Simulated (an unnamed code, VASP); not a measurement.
## SiSnO4 in VASP and in the unnamed code

Contents of POSCAR:

```
SiSnO4
1.0
    3.1251243502     -3.2108583903      0.0000000000
    3.1251243502      3.2108583903      0.0000000000
    0.0000000000      0.0000000000      2.9445993363
Si Sn O
1 1 4
Direct
    0.5000000000      0.5000000000      0.5000000000
    0.0000000000      0.0000000000      0.0000000000
    0.2194834563      0.2194834563      0.5000000000
    0.7805165437      0.7805165437      0.5000000000
    0.6775767263      0.3224232737      0.0000000000
    0.3224232737      0.6775767263      0.0000000000
```

The input INCAR.step1:

```
PREC     = Accurate       # precision mode
ENCUT    = 520            # plane-wave cutoff, eV
ISMEAR   = 0              # smearing method
SIGMA    = 0.01           # smearing width, eV
LREAL    = False          # projectors in reciprocal space
LASPH    = True           # aspherical terms in the spheres
NELM     = 80             # most SCF steps
NBANDS   = 30             # bands
GGA      = PE             # functional
ALGO     = Normal         # electronic algorithm
EDIFF    = 1E-4           # SCF threshold, eV
LWAVE    = True           # write WAVECAR
LCHARG   = False          # write CHGCAR
```

File INCAR.step2:

```
PREC     = Accurate       # precision mode
ENCUT    = 520            # plane-wave cutoff, eV
EDIFF    = 1E-6           # SCF threshold, eV
ISMEAR   = 0              # smearing method
SIGMA    = 0.01           # smearing width, eV
LREAL    = False          # projectors in reciprocal space
LASPH    = True           # aspherical terms in the spheres
NELM     = 80             # most SCF steps
ALGO     = Normal         # electronic algorithm
ISIF     = 2              # what is computed and relaxed
LWAVE    = False          # write WAVECAR
LCHARG   = False          # write CHGCAR
METAGGA  = R2SCAN         # meta-GGA
LMIXTAU  = True         
NBANDS   = 30             # bands
ISTART   = 1
```

File KPOINTS:

```
regular mesh
0
Gamma
  6 6 8
```

Input for the unnamed code:

```yaml
crystal:
  lattice:
    - [3.1251243502, -3.2108583903, 0.0]
    - [3.1251243502, 3.2108583903, 0.0]
    - [0.0, 0.0, 2.9445993363]
  atoms:
    - { symbol: Si, position: [0.5, 0.5, 0.5] }
    - { symbol: Sn, position: [0.0, 0.0, 0.0] }
    - { symbol: O, position: [0.2194834563, 0.2194834563, 0.5] }
    - { symbol: O, position: [0.7805165437, 0.7805165437, 0.5] }
    - { symbol: O, position: [0.6775767263, 0.3224232737, 0.0] }
    - { symbol: O, position: [0.3224232737, 0.6775767263, 0.0] }
kpoints:
  mp_grid: { grid: [6, 6, 8] }
  band_path:
    path:
      - [0.0, 0.0, 0.0]
      - [-0.5, 0.5, 0.0]
      - [-0.4868275979, 0.5131724021, 0.0]
      - [0.4868275979, 0.4868275979, 0.0]
      - [0.0, 0.0, 0.5]
      - [0.4868275979, 0.4868275979, 0.5]
      - [-0.4868275979, 0.5131724021, 0.5]
      - [-0.5, 0.5, 0.5]
      - [0.0, 0.5, 0.0]
    npoints: 1
hamiltonian:
  xc: r2scan
scf:
  occupations: { method: fixed }
  n_extra_bands: 5
output:
  forces: true
  stress: true
  eigenvalues: true
```

Alike in both runs: task single point; functional r2SCAN; k mesh 6 × 6 × 8; no spin polarisation.

```csv
,VASP,unnamed code
version,VASP 6.6.1,unnamed code
potentials or method,"VASP PAW PBE potentials, release 64 (Si, Sn_d, O)","plane waves, PAW"
plane-wave cutoff (eV),520,500
occupations,"gaussian, width 0.01 eV",fixed
valence electrons in the cell,42,42
```

|  | VASP | unnamed code | unnamed code less VASP |
| --- | --- | --- | --- |
| gap on the k mesh at the Fermi level (eV) | 3.05 | 3.02 | -0.023 |
| pressure (GPa) | 1.0 | 0.0 | -0.97 |
| traceless stress, the component that is largest in VASP (GPa) | 0.37 | 0.00 | -0.373 |
| rms of the force components (eV/Å) | 0.032 | 0.000 | -0.0315 |

VASP's potentials were made for PBE, not for r2SCAN. Atom by atom the forces differ by 0.032 eV/Å (rms over components).

Cost of the runs:

- unnamed code: 5.5 s of wall time on 2 threads of an AMD EPYC 7R13 (Zen 3), started by `dft run input.yaml --threads 2 --pin off --max-ram 18432MiB --backend cpu --events-out ev --progress --plain --runs-dir out`.

Each run was timed once on a shared host, so it is rough. A time includes anything else that the run computed. The unnamed code was a development build.
